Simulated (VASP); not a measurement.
# HSO in VASP: further runs, part 2 of 2

VASP 6.6.1. The steps go on from the part before.

## Step 4: Single point, PBE+D3(BJ)

This run uses another cell than the first one, of 24.75 Å³/atom.

INCAR reads:

```
PREC = Accurate ; ENCUT = 520
EDIFF = 1E-6 ; ISMEAR = -1
SIGMA = 0.05 ; LREAL = Auto
LASPH = True ; NELM = 100
ALGO = Normal ; ISIF = 2
LWAVE = False ; LCHARG = True
GGA = PE ; IVDW = 12
LELF = True ; LVHAR = True
NBANDS = 86
```

KPOINTS reads:

```
Automatic mesh
0
Gamma
  1 1 1
```

POSCAR reads:

```
HSO
1.0
    9.0547770000      0.0000000000      0.0000000000
    0.0000000000      9.0547770000      0.0000000000
    0.0000000000      0.0000000000      9.0547770000
S O H
10 10 10
Direct
    0.0534414045      0.4740149868      0.9582234880
    0.6227431112      0.5038335014      1.0591757257
   -0.0254230447      0.9095751337      0.7030211788
    0.8700379921      0.2743303341      0.2993226669
    0.0958830902      0.8056079128      0.2498460205
    0.6439694760      0.1008528426      0.6932473323
    0.1497993821      0.3299584297      0.4274539285
    0.4126330223      0.6651406214      0.6271275372
    0.2213527732     -0.0445289818      0.9017339687
    0.5517750465      0.9824317043      0.2585375653
    0.2020038704      0.3987618911      0.9873793689
    0.0696538413      0.6280331365      0.9205306768
    0.5478102884      0.5918091633      0.9302603477
    0.6553225993      0.3565852588      1.0014492902
   -0.0628949780      0.7622164522      0.6407336150
    0.1020455832      0.9746678466      0.6218264680
    0.8794473900      0.4048029013      0.2026885919
    0.9034899479      0.1301412503      0.2362178550
   -0.0459646880      0.7777662553      0.1849079221
    0.1889389435      0.6834845298      0.2875277878
    0.6148246390      0.2552906604      0.6885536772
    0.5684844585      0.1097983970      0.8285460813
    0.2305854689      0.4199551242      0.3216092456
    0.2539433053      0.3205048562      0.5406428010
    0.3597879882      0.7920128789      0.5601573622
    0.2798191496      0.6505074614      0.6927834888
    0.2643466537     -0.0507246065      1.0499982495
    0.1465303894      0.0807529550      0.9467709696
    0.5302836282      0.8525223758      0.1515664052
    0.4243064186      0.9765453086      0.3348177432
```

Potentials or basis: VASP PAW PBE potentials, release 64 (S, O, H).

Command:

```console
$ cat potpaw_PBE.64/S/POTCAR potpaw_PBE.64/O/POTCAR potpaw_PBE.64/H/POTCAR > POTCAR
$ mpirun -np 1 vasp_gam > vasp.out
```

OUTCAR:

```text
PREC = Accurate
   ENCUT = 520
   EDIFF = 1E-6
   ISMEAR = -1
   LREAL = Auto
   LASPH = True
   NELM = 100
   ISIF = 2
   GGA = PE
   IVDW = 12
 IVDW          = 12

 ion  position               nearest neighbor table
   1  0.053  0.474  0.958-  12 1.44  11 1.53
   2  0.623  0.504  0.059-  14 1.46  13 1.57
   3  0.975  0.910  0.703-  15 1.49  16 1.49
[... 340 lines left out ...]
  -------------------------------------------------------------------------------------
  Total      -6.44767   -10.44964   -12.73939     2.38284    -2.16439     0.81597
  in kB     -13.91489   -22.55167   -27.49324     5.14247    -4.67102     1.76097
  external pressure =      -21.32 kB  Pullay stress =        0.00 kB

 VOLUME and BASIS-vectors are now :
 -----------------------------------------------------------------------------
  energy-cutoff  :      520.00
  volume of cell :      742.39
      direct lattice vectors                 reciprocal lattice vectors
     9.054777000  0.000000000  0.000000000     0.110438943  0.000000000  0.000000000
     0.000000000  9.054777000  0.000000000     0.000000000  0.110438943  0.000000000
     0.000000000  0.000000000  9.054777000     0.000000000  0.000000000  0.110438943

 POSITION                                       TOTAL-FORCE (eV/Angst)
 -----------------------------------------------------------------------------------
      0.48390      4.29210      8.67650         3.551494     -1.427743      0.217167
      5.63880      4.56210      0.53582        -2.257803      1.193403     -4.975916
      8.82458      8.23600      6.36570         0.999761     -1.567288     -1.930729
      7.87800      2.48400      2.71030        -0.165357     -0.124224     -0.474160
      0.86820      7.29460      2.26230        -0.209071      1.198413      0.109107
      5.83100      0.91320      6.27720        -1.192873      1.818007      1.078997
[... 22 lines left out ...]
      4.80160      7.71940      1.37240         0.001823      2.166996      1.986459
      3.84200      8.84240      3.03170        -0.211677     -0.392992     -0.207112
 -----------------------------------------------------------------------------------
    total drift:                               -0.003622     -0.004039      0.003076

  FREE ENERGIE OF THE ION-ELECTRON SYSTEM (eV)
  ---------------------------------------------------
  free  energy   TOTEN  =      -141.6457926610 eV

  energy  without entropy=     -141.6454013260  energy(sigma->0) =     -141.64559699
```

stdout:

```text
POSCAR found type information on POSCAR S O H
 POSCAR found :  3 types and      30 ions
 scaLAPACK will be used
 LDA part: xc-table for (Slater+PW92), standard interpolation
 POSCAR, INCAR and KPOINTS ok, starting setup
 FFT: planning ... GRIDC
 FFT: planning ... GRID_SOFT
 FFT: planning ... GRID
 WAVECAR not read
 entering main loop
```

Wall time 90 s (1 thread of Intel Xeon 6975P-C (Granite Rapids), shared host); peak memory 0.68 GiB.

Results:

```
Free energy                : -141.6458 eV
Pressure                   : -2.1 GPa
Largest force              : 5.593 eV/Å
Dispersion energy per atom : -0.059 eV
```

Forces on the atoms (eV/Å):
```
S    3.551 -1.428  0.217
S   -2.258  1.193 -4.976
S    1.000 -1.567 -1.931
S   -0.165 -0.124 -0.474
S   -0.209  1.198  0.109
S   -1.193  1.818  1.079
S    1.702  0.787 -0.505
S   -0.433  0.883 -0.413
S    0.106  0.829  1.724
S    0.135 -1.818 -1.774
O   -2.995  0.878 -0.325
O   -0.471  0.336 -0.102
O    1.715 -1.062  3.865
O    0.242 -0.093  1.069
O   -0.193  1.324  0.981
O   -1.027  0.319  0.520
O    0.207 -0.588  0.623
O   -0.035  0.594  0.083
O   -0.638 -0.220 -0.167
O    0.687 -0.934  0.123
H    0.534 -1.360 -0.252
H    0.633 -0.472 -0.890
H   -0.880 -1.015  1.620
H   -0.493  0.229 -0.891
H    0.379 -0.680  0.202
H    0.020 -0.162  0.121
H    0.023 -0.228 -0.851
H    0.265 -0.412 -0.565
H    0.002  2.167  1.986
H   -0.212 -0.393 -0.207
```

Levels at points of the mesh, in eV from the Fermi level:
| k point | band 63 | band 64 | band 65 | band 66 | band 67 | band 68 |
| --- | --- | --- | --- | --- | --- | --- |
| (0.00, 0.00, 0.00) | -1.03 | -0.84 | -0.42 | 0.42 | 0.69 | 1.02 |

Caveat: the k points lie up to 0.69 Å⁻¹ apart; the atoms stand as in a frame of molecular dynamics.

## Step 5: Overview

```tsv
cell	pressure (GPa)	largest force (eV/Å)
a = 8.825 Å, 30 atoms, atomic positions A	-2.5	4.13
a = 8.927 Å, 30 atoms, atomic positions B	-1.1	4.09
a = 9.055 Å, 30 atoms, atomic positions C	-2.1	5.59
```

Alike in all rows: task single point; level PBE+D3(BJ); potentials or basis VASP PAW PBE potentials, release 64 (S, O, H); no spin polarisation; k mesh 1 × 1 × 1; cutoff (eV) 520; smearing fermi-dirac 0.05 eV.

Caveats: all runs use coarse meshes; the atoms stand as in a frame of molecular dynamics.

Absolute energies hang on the potentials; compare differences alone.
